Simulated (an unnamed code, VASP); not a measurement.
## One calculation of AlCu3, two programs

File INCAR:

```
ALGO = Fast
EDIFF = 1E-6
ENCUT = 520
ISIF = 2
ISMEAR = 0
LASPH = True
LCHARG = True
LELF = True
LREAL = False
LVHAR = True
LWAVE = False
NBANDS = 26
NELM = 100
PREC = Accurate
SIGMA = 0.15
```

Contents of KPOINTS:

```
k-points
0
Gamma
  12 12 12
```

File POSCAR:

```
AlCu3
1.0
    3.6787514798      0.0000000000      0.0000000000
    0.0000000000      3.6787514798      0.0000000000
    0.0000000000      0.0000000000      3.6787514798
Al Cu
1 3
Direct
    0.0000000000      0.0000000000      0.0000000000
    0.5000000000      0.4786014357      0.0000000000
    0.5000000000      0.0000000000      0.5000000000
    0.0000000000      0.5213985643      0.5000000000
```

Input for the unnamed code:

```yaml
crystal:
  lattice:
    - [3.6787514798, 0.0, 0.0]
    - [0.0, 3.6787514798, 0.0]
    - [0.0, 0.0, 3.6787514798]
  atoms:
    - { symbol: Al, position: [0.0, 0.0, 0.0] }
    - { symbol: Cu, position: [0.5, 0.4786014357, 0.0] }
    - { symbol: Cu, position: [0.5, 0.0, 0.5] }
    - { symbol: Cu, position: [0.0, 0.5213985643, 0.5] }
basis:
  ecutwfc: 520.0
kpoints:
  mp_grid: { grid: [12, 12, 12] }
hamiltonian:
  xc: lda
  pseudopotentials: { kind: paw, paw: { folder: soft_1 } }
scf:
  occupations: { method: gaussian, width: 0.15 }
output:
  forces: true
  stress: true
  eigenvalues: true
  write_density: true
  write_potential: true
  elf: true
  volumetric_format: npy
```

Change from the starting cell: mode 5 frozen in at -0.077 Å, equal normal strain along x, y and z +0.0250.

Alike in both runs: task single point; functional LDA; k mesh 12 × 12 × 12; occupations gaussian, width 0.15 eV; no spin polarisation.

|  | VASP | unnamed code |
| --- | --- | --- |
| version | VASP 6.6.1 | unnamed code |
| potentials or method | VASP PAW LDA potentials, release 64 (Al, Cu), cutoff 520 eV | scalar-relativistic, plane waves, PAW |
| valence electrons in the cell | 36 | 60 |

```csv
,VASP,unnamed code,unnamed code less VASP
gap on the k mesh at the Fermi level (eV),none,none,-
pressure (GPa),-9.9,-10.0,-0.08
"traceless stress, the component that is largest in VASP (GPa)",0.08,0.08,+0.002
rms of the force components (eV/Å),0.153,0.150,-0.0030
```

LDA's correlation is that of Perdew and Zunger in VASP and of Perdew and Wang (1992) in the unnamed code. Atom by atom the forces differ by 0.003 eV/Å (rms over components). A gap of «none» marks a metal or a gap that the smearing closes. VASP's potentials hold 36 valence electrons a cell and the unnamed code's 60, so a difference there can come from the potentials and not from the codes.

Run times:

- unnamed code: 39 s of wall time on 2 threads of an Arm Neoverse V1, started by `dft run input.yaml --threads 2 --pin off --max-ram 4096MiB --backend cpu --events-out ev --progress --plain --runs-dir out`.

Each run was timed once on a shared host, so it is rough. A run may also have computed things that aren't shown. The unnamed code was a development build.
